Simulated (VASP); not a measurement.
A run of VASP 6.6.1 is set up as follows.

INCAR

```
PREC = Accurate ; ENCUT = 400
EDIFF = 1E-6 ; ISMEAR = 0
SIGMA = 0.04 ; LREAL = False
LASPH = True ; NELM = 120
ALGO = Normal ; ISIF = 2
LWAVE = False ; LCHARG = False
LDIPOL = True ; IDIPOL = 3
DIPOL = 0.5 0.5 0.380 ; GGA = PS
IVDW = 12 ; NBANDS = 20
GGA_COMPAT = False ; NELMDL = -8
```

KPOINTS

```
regular mesh
0
Gamma
  12 12 1
```

Contents of POSCAR:

```
WSe2
1.0
    3.2108861853      0.0000000000      0.0000000000
   -1.6054430927      2.7807090051      0.0000000000
    0.0000000000      0.0000000000     24.7600000000
Se W
2 1
Direct
    0.6666666667      0.3333333333      0.3115330558
    0.6666666667      0.3333333333      0.4480612528
    0.3333333333      0.6666666667      0.3798105365
```

Potentials or basis: VASP PAW PBE potentials, release 64 (Se, W_sv).

Run with:

```bash
$ cat potpaw_PBE.64/Se/POTCAR potpaw_PBE.64/W_sv/POTCAR > POTCAR
$ mpirun -np 1 vasp_std > vasp.out
```

(1) Predict the band gap on the k mesh.

(2) Estimate the dispersion energy per atom.

(3) Estimate the largest force.

Results:

(1) 1.60 eV, indirect (least direct gap 1.94 eV).

(2) -0.297 eV.

(3) 0.110 eV/Å.

Caveat: the PAW data sets were made with another functional, which shifts forces and pressure a little; spin-orbit coupling is left out, which moves the levels of the heavy elements.

Time and hardware: the PBEsol+D3(BJ) single point behind this (3 atoms in its input) took 70 s of wall time on one MPI rank of Intel Xeon Platinum 8375C (Ice Lake). The host was shared with other jobs.
